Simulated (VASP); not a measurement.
Input of a VASP 6.6.1 run:

File INCAR:

```
PREC = Accurate
ENCUT = 600
EDIFF = 1E-7
ISMEAR = 0
SIGMA = 0.05
LREAL = F
LASPH = T
NELM = 100
ALGO = Normal
ISIF = 4
LWAVE = F
LCHARG = F
GGA = PE
IBRION = 2
NSW = 60
EDIFFG = -0.01
```

File KPOINTS:

```
regular mesh
0
Gamma
  8 8 8
```

The input POSCAR:

```
RaSbPt
1.0
    4.6076123044      0.0000000000      0.0000000000
   -2.3038061522      3.9903093064      0.0000000000
    0.0000000000      0.0000000000      5.2106624614
Ra Pt Sb
1 1 1
Direct
    0.0000000000      0.0000000000      0.0000000000
    0.3333333333      0.6666666667      0.5000000000
    0.6666666667      0.3333333333      0.5000000000
```

Potentials or basis: VASP PAW PBE potentials, release 64 (Ra_sv, Pt, Sb).

Command:

```console
$ cat potpaw_PBE.64/Ra_sv/POTCAR potpaw_PBE.64/Pt/POTCAR potpaw_PBE.64/Sb/POTCAR > POTCAR
$ mpirun -np 1 vasp_std > vasp.out
```

(1) Estimate the band gap on the k mesh.

Answers

(1) zero (an odd number of electrons rules out a gap without spin polarisation).

Caveat: spin-orbit coupling is left out, which moves the levels of the heavy elements.

Time and hardware: the PBE cell relaxation behind this (3 atoms in its input) took 3.3 min of wall time on one MPI rank of AMD EPYC 9R45 (Zen 5). The host was shared with other jobs, which can slow a run.
